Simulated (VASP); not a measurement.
# Ge (Fd-3m) in VASP: relaxation of cell and atoms with r2SCAN

Aim: the relaxation of cell and atoms of Ge with r2SCAN.

Everything below comes from runs of VASP 6.6.1. Logs are shortened: lines on timing, memory, paths and dates and some standing lists are left out, and cuts for length are marked.

## 1. The cell of the first run

It takes space group Fd-3m (No. 227, cubic). Conventional cell: a = 5.675 Å, b = 5.675 Å, c = 5.675 Å, α = 90.00°, β = 90.00°, γ = 90.00°. Within 3.2 Å of Ge (site symmetry -43m) lie 4 Ge at 2.46 Å.

## 2. Relaxation of cell and atoms, r2SCAN

The input, POSCAR:

```
Ge
1.0
    0.0000000000      2.8374271074      2.8374271074
    2.8374271074      0.0000000000      2.8374271074
    2.8374271074      2.8374271074      0.0000000000
Ge
2
Direct
    0.5000000000      0.5000000000      0.5000000000
    0.7500000000      0.7500000000      0.7500000000
```

The input, INCAR.step1:

```
  PREC = Accurate
  ENCUT = 600
  ISMEAR = 0
  SIGMA = 0.02
  LREAL = False
  LASPH = True
  NELM = 100
  GGA = PE
  ALGO = Normal
  EDIFF = 1E-4
  LWAVE = True
  LCHARG = False
```

The input, INCAR.step2:

```
  PREC = Accurate
  ENCUT = 600
  EDIFF = 1E-7
  ISMEAR = 0
  SIGMA = 0.02
  LREAL = False
  LASPH = True
  NELM = 100
  ALGO = Normal
  ISIF = 3
  LWAVE = False
  LCHARG = False
  METAGGA = R2SCAN
  LMIXTAU = True
  IBRION = 2
  NSW = 100
  EDIFFG = -0.005
  ISTART = 1
```

The input, KPOINTS:

```
Automatic mesh
0
Gamma
  12 12 12
```

Potentials or basis: VASP PAW PBE potentials, release 64 (Ge_d).

Launch:

```console
$ cat potpaw_PBE.64/Ge_d/POTCAR > POTCAR
$ cp INCAR.step1 INCAR
$ mpirun -np 1 vasp_std > vasp.out
$ cp INCAR.step2 INCAR
$ mpirun -np 1 vasp_std > vasp.out
```

OUTCAR:

```text
PREC = Accurate
   ENCUT = 600
   EDIFF = 1E-7
   ISMEAR = 0
   LREAL = False
   LASPH = True
   NELM = 100
   ISIF = 3
   METAGGA = R2SCAN
   IBRION = 2
   NSW = 100
   EDIFFG = -0.005
   ISTART = 1

 ion  position               nearest neighbor table
   1  0.500  0.500  0.500-   2 2.46   2 2.46   2 2.46   2 2.46
   2  0.750  0.750  0.750-   1 2.46   1 2.46   1 2.46   1 2.46

  LATTYP: Found a face centered cubic cell.
 ALAT       =     5.6748542148

  Lattice vectors:

 A1 = (   0.0000000000,   2.8374271074,   2.8374271074)
 A2 = (   2.8374271074,   0.0000000000,   2.8374271074)
 A3 = (   2.8374271074,   2.8374271074,   0.0000000000)

Analysis of symmetry for initial positions (statically):
=====================================================================
 Subroutine PRICEL returns:
 Original cell was already a primitive cell.

 Routine SETGRP: Setting up the symmetry group for a
 face centered cubic supercell.

 Subroutine GETGRP returns: Found 48 space group operations
 (whereof 24 operations were pure point group operations)
 out of a pool of 48 trial point group operations.

The static configuration has the point symmetry T_d .
 The point group associated with its full space group is O_h .

Analysis of symmetry for dynamics (positions and initial velocities):
=====================================================================
 Subroutine PRICEL returns:
 Original cell was already a primitive cell.

 Routine SETGRP: Setting up the symmetry group for a
 face centered cubic supercell.

 Subroutine GETGRP returns: Found 48 space group operations
 (whereof 24 operations were pure point group operations)
 out of a pool of 48 trial point group operations.

The dynamic configuration has the point symmetry T_d .
 The point group associated with its full space group is O_h .

 Subroutine INISYM returns: Found 48 space group operations
 (whereof 24 operations are pure point group operations),
 and found     1 'primitive' translations

----------------------------------------------------------------------------------------

                                     Primitive cell

  volume of cell :      45.6882

  direct lattice vectors                    reciprocal lattice vectors
     0.000000000  2.837427107  2.837427107    -0.176215981  0.176215981  0.176215981
     2.837427107  0.000000000  2.837427107     0.176215981 -0.176215981  0.176215981
     2.837427107  2.837427107  0.000000000     0.176215981  0.176215981 -0.176215981

  length of vectors
     4.012727898  4.012727898  4.012727898     0.305215031  0.305215031  0.305215031

  position of ions in fractional coordinates (direct lattice)
     0.500000000  0.500000000  0.500000000
     0.750000000  0.750000000  0.750000000

  ion indices of the primitive-cell ions
   primitive index   ion index
                 1           1
                 2           2

----------------------------------------------------------------------------------------

 KPOINTS: Automatic mesh

Automatic generation of k-mesh.
 Grid dimensions read from file:
 generate k-points for:   12   12   12

 Generating k-lattice:

  Cartesian coordinates                     Fractional coordinates (reciprocal lattice)
    -0.014684665  0.014684665  0.014684665     0.083333333  0.000000000  0.000000000
     0.014684665 -0.014684665  0.014684665     0.000000000  0.083333333  0.000000000
     0.014684665  0.014684665 -0.014684665     0.000000000  0.000000000  0.083333333

  Length of vectors
     0.025434586  0.025434586  0.025434586

  Shift w.r.t. Gamma in fractional coordinates (k-lattice)
     0.000000000  0.000000000  0.000000000

 Subroutine IBZKPT returns following result:
 ===========================================

 Found     72 irreducible k-points:

 Following reciprocal coordinates:
            Coordinates               Weight
  0.000000  0.000000  0.000000      1.000000
  0.083333  0.000000  0.000000      8.000000
  0.166667  0.000000  0.000000      8.000000
  0.250000  0.000000  0.000000      8.000000
  0.333333  0.000000  0.000000      8.000000
  0.416667  0.000000  0.000000      8.000000
[... 16 lines left out ...]
  0.500000  0.166667  0.000000     24.000000
 -0.416667  0.166667  0.000000     24.000000
 [... further k-points ...]
   k-points           NKPTS =     72   k-points in BZ     NKDIM =     72   number of bands    NBANDS=     18
   number of dos      NEDOS =    301   number of ions     NIONS =      2
   total plane-waves  NPLWV =  32768
   dimension x,y,z NGX =    32 NGY =   32 NGZ =   32
   dimension x,y,z NGXF=    64 NGYF=   64 NGZF=   64
   ions per type =               2
   NGX,Y,Z   is equivalent  to a cutoff of  13.26, 13.26, 13.26 a.u.
   NGXF,Y,Z  is equivalent  to a cutoff of  26.51, 26.51, 26.51 a.u.
 SYSTEM =  unknown system
   PREC   = accura    normal or accurate (medium, high low for compatibility)
   ISTART =      1    job   : 0-new  1-cont  2-samecut
   ICHARG =      0    charge: 1-file 2-atom 10-const
   ISPIN  =      1    spin polarized calculation?
   LNONCOLLINEAR =      F non collinear calculations
   LSORBIT =      F    spin-orbit coupling
   LASPH  =      T    aspherical Exc in radial PAW
   ENCUT  =  600.0 eV  44.10 Ry    6.64 a.u.   8.01  8.01  8.01*2*pi/ulx,y,z
   NELM   =    100;   NELMIN=  2; NELMDL=  0     # of ELM steps
   EDIFF  = 0.1E-06   stopping-criterion for ELM
   LREAL  =      F    real-space projection
   EDIFFG = -.5E-02   stopping-criterion for IOM
   NSW    =    100    number of steps for IOM
   IBRION =      2    ionic relax: 0-MD 1-quasi-New 2-CG
   NFREE  =      1    steps in history (QN), initial steepest desc. (CG)
   ISIF   =      3    stress and relaxation
   ISYM   =      2    0-nonsym 1-usesym 2-fastsym
   POTIM  = 0.5000    time-step for ionic-motion
   TEBEG  =    0.0;   TEEND  =   0.0 temperature during run
   PSTRESS=    0.0 pullay stress
   NELECT =      28.0000    total number of electrons
   NUPDOWN=      -1.0000    fix difference up-down
   EMIN   =  10.00;   EMAX   =-10.00  energy-range for DOS
   EFERMI =   0.00;   METHOD = LEGACY
   ISMEAR =     0;   SIGMA  =   0.02  broadening in eV -4-tet -1-fermi 0-gaus
   EFERMI_NEDOS =   21; number of points for ismear=-14 and -15
   IALGO  =     38    algorithm
   IMIX   =      4    mixing-type and parameters
     AMIX     =   0.40;   BMIX     =  1.00
     AMIX_MAG =   1.60;   BMIX_MAG =  1.00
  volume/ion in A,a.u.               =      22.84       154.16
  Fermi-wavevector in a.u.,A,eV,Ry     =   1.390570  2.627796 26.309373  1.933684
  Thomas-Fermi vector in A             =   2.514492
   LORBIT       =      0    0 simple, 1 ext, 2 COOP (PROOUT), +10 PAW based schemes
   METAGGA = R2SCAN    functional components
   LHFCALC =     F    Hartree Fock is set to
   AEXX    =    0.0000 exact exchange contribution
   IVDW    =     0    specifies the selected vdW correction
   LEPSILON=     F    determine dielectric tensor
   LRPA    =     F    only Hartree local field effects (RPA)
 conjugate gradient relaxation of ions
 non-spin polarized calculation
 Gauss-broadening in eV      SIGMA  =   0.02
  energy-cutoff  :      600.00
  volume of cell :       45.69
 maximum number of plane-waves:      1546
   NGX = 17   NGY = 17   NGZ = 17

--------------------------------------- Ionic step        1  -------------------------------------------

 number of electron      28.0000020 magnetization

 Free energy of the ion-electron system (eV)
  ---------------------------------------------------
  ext. energy  EPLUGINS =         0.00000000
  ---------------------------------------------------
  free energy    TOTEN  =       -27.74582142 eV

  energy without entropy =      -27.74582142  energy(sigma->0) =      -27.74582142

------------------------ aborting loop because EDIFF is reached ----------------------------------------

  FORCE on cell =-STRESS in cart. coord.  units (eV):
  Direction    XX          YY          ZZ          XY          YZ          ZX
  --------------------------------------------------------------------------------------
  -------------------------------------------------------------------------------------
  Total        0.0320180      0.0320180      0.0320180      0.0000000      0.0000000      0.0000000
  in kB        1.1227961      1.1227961      1.1227961      0.0000000      0.0000000      0.0000000
  external PRESSURE =       1.1227961 kB  Pullay stress =       0.0000000 kB

 VOLUME and BASIS-vectors are now :
 -----------------------------------------------------------------------------
  energy-cutoff  :      600.00
  volume of cell :       45.69
      direct lattice vectors                 reciprocal lattice vectors
     0.000000000  2.837427107  2.837427107    -0.176215981  0.176215981  0.176215981
     2.837427107  0.000000000  2.837427107     0.176215981 -0.176215981  0.176215981
     2.837427107  2.837427107  0.000000000     0.176215981  0.176215981 -0.176215981
[... 37 lines left out ...]
 POSITION                                       TOTAL-FORCE (eV/Angst)
 -----------------------------------------------------------------------------------
      2.83962      2.83962      2.83962         0.000000     -0.000000     -0.000000
      4.25943      4.25943      4.25943        -0.000000      0.000000      0.000000
 -----------------------------------------------------------------------------------
    total drift:                               -0.000000     -0.000000      0.000000

  FREE ENERGIE OF THE ION-ELECTRON SYSTEM (eV)
  ---------------------------------------------------
  free  energy   TOTEN  =       -27.7458307342 eV

  energy  without entropy=      -27.7458307342  energy(sigma->0) =      -27.74583073

--------------------------------------- Ionic step        3  -------------------------------------------

 number of electron      28.0000020 magnetization

 Free energy of the ion-electron system (eV)
  ---------------------------------------------------
  ext. energy  EPLUGINS =         0.00000000
  ---------------------------------------------------
  free energy    TOTEN  =       -27.74583996 eV

  energy without entropy =      -27.74583996  energy(sigma->0) =      -27.74583996

 E-fermi :   4.7800     XC(G=0): -10.7663

 val. band max:        4.7003546274   @ k =   0.0000   0.0000   0.0000
 cond. band min:       5.0062358489   @ k =   0.0000   0.0000   0.0000
 fundamental gap:      0.3058812214
 Fermi energy:         4.7800447423

 k-point     1 :       0.0000    0.0000    0.0000
  band No.  band energies     occupation
      1     -20.7793      2.00000
      2     -20.7793      2.00000
      3     -20.7793      2.00000
      4     -20.7406      2.00000
      5     -20.7406      2.00000
      6     -20.5288      2.00000
[... 10 lines left out ...]
     17       7.4100      0.00000
     18       7.4100      0.00000
[... 463 lines left out ...]
 k-point    24 :      -0.4167    0.1667    0.0000
  band No.  band energies     occupation
      1     -20.8212      2.00000
      2     -20.8101      2.00000
      3     -20.7389      2.00000
      4     -20.6851      2.00000
      5     -20.6774      2.00000
      6     -20.5855      2.00000
[... 10 lines left out ...]
     17       9.7014      0.00000
     18      12.7121      0.00000

 [... further k-points ...]

------------------------ aborting loop because EDIFF is reached ----------------------------------------

  FORCE on cell =-STRESS in cart. coord.  units (eV):
  Direction    XX          YY          ZZ          XY          YZ          ZX
  --------------------------------------------------------------------------------------
  -------------------------------------------------------------------------------------
  Total        0.0059912      0.0059912      0.0059912      0.0000000      0.0000000     -0.0000000
  in kB        0.2098426      0.2098426      0.2098426      0.0000000      0.0000000     -0.0000000
  external PRESSURE =       0.2098426 kB  Pullay stress =       0.0000000 kB

 VOLUME and BASIS-vectors are now :
 -----------------------------------------------------------------------------
  energy-cutoff  :      600.00
  volume of cell :       45.74
      direct lattice vectors                 reciprocal lattice vectors
     0.000000000  2.838578146  2.838578146    -0.176144525  0.176144525  0.176144525
     2.838578146  0.000000000  2.838578146     0.176144525 -0.176144525  0.176144525
     2.838578146  2.838578146  0.000000000     0.176144525  0.176144525 -0.176144525

 POSITION                                       TOTAL-FORCE (eV/Angst)
 -----------------------------------------------------------------------------------
      2.83858      2.83858      2.83858        -0.000000     -0.000000     -0.000000
      4.25787      4.25787      4.25787         0.000000      0.000000      0.000000
 -----------------------------------------------------------------------------------
    total drift:                               -0.000000     -0.000000      0.000000

  FREE ENERGIE OF THE ION-ELECTRON SYSTEM (eV)
  ---------------------------------------------------
  free  energy   TOTEN  =       -27.7458399640 eV

  energy  without entropy=      -27.7458399640  energy(sigma->0) =      -27.74583996

 reached required accuracy - stopping structural energy minimisation
```

Wall time 6.8 min (1 thread of AMD EPYC 9R45 (Zen 5), shared host); peak memory 0.2 GiB.

Results:

```
Free energy                           : -27.7458 eV
Relaxed volume                        : 22.87 Å³/atom
Relaxed cell                          : a = 4.014 Å, b = 4.014 Å, c = 4.014 Å, α = 60.00°, β = 60.00°, γ = 60.00°
Space group after relaxing (to 0.1 Å) : Fd-3m (No. 227)
Energy gained by relaxing             : 0.0 meV/atom
Ionic steps                           : 3
Pressure after relaxing               : 0.0 GPa
Band gap on the k mesh                : 0.31 eV
```

Final structure:
```cif
data_structure
_symmetry_space_group_name_H-M 'P 1'
_symmetry_Int_Tables_number 1
_cell_length_a 4.0144
_cell_length_b 4.0144
_cell_length_c 4.0144
_cell_angle_alpha 60.000
_cell_angle_beta 60.000
_cell_angle_gamma 60.000
_cell_volume 45.74
loop_
_atom_site_label
_atom_site_type_symbol
_atom_site_fract_x
_atom_site_fract_y
_atom_site_fract_z
_atom_site_occupancy
Ge1 Ge 0.50000 0.50000 0.50000 1
Ge2 Ge 0.75000 0.75000 0.75000 1
```

Caveat: the PAW data sets were made with another functional, which shifts forces and pressure a little. A k mesh can miss the band edges.
